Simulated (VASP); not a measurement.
**Ga2O5 (cubic X2O5 type): single point with PBE**

Ga2O5 (cubic X2O5 type):

```
Ga O
1.0
     5.13850    0.00000    0.00000
     0.00000    5.13850    0.00000
     0.00000    0.00000    5.13850
Ga O
4 10
Direct
  0.00000 0.00000 0.00000
  0.50000 0.50000 0.00000
  0.50000 0.00000 0.50000
  0.00000 0.50000 0.50000
  0.50000 0.00000 0.00000
  0.00000 0.50000 0.00000
  0.00000 0.00000 0.50000
  0.50000 0.50000 0.50000
  0.75000 0.75000 0.25000
  0.75000 0.25000 0.75000
  0.25000 0.75000 0.75000
  0.75000 0.25000 0.25000
  0.25000 0.75000 0.25000
  0.25000 0.25000 0.75000
```

```json
{
 "Program": "VASP 6.6.1",
 "Task": "single point",
 "Functional": "PBE",
 "Potentials or basis": "VASP PAW PBE potentials, release 64 (Ga_d, O)",
 "Cutoff": "520 eV",
 "k mesh": "11 × 11 × 11",
 "Occupations": "fermi-dirac, width 0.0612256 eV",
 "Spin": "no spin polarisation",
 "Dipole correction": "no",
 "Further INCAR settings": "ALGO = Normal; EDIFF = 1e-07; NBANDS = 69"
}
```

The pressure is 0.2 GPa and the band gap on the k mesh is zero (bands 56 and 57 overlap by 0.42 eV).

Levels at points of the mesh, in eV from the Fermi level:
```tsv
k point	band 52	band 53	band 54	band 55	band 56	band 57	band 58	band 59	band 60	band 61
(0.00, 0.00, 0.00)	-0.85	-0.75	-0.75	-0.75	0.18	0.18	0.18	0.41	0.41	0.41
```

Wall time 14 min on 1 thread of Intel Xeon 8481C, on a shared host, peak memory 0.49 GiB.
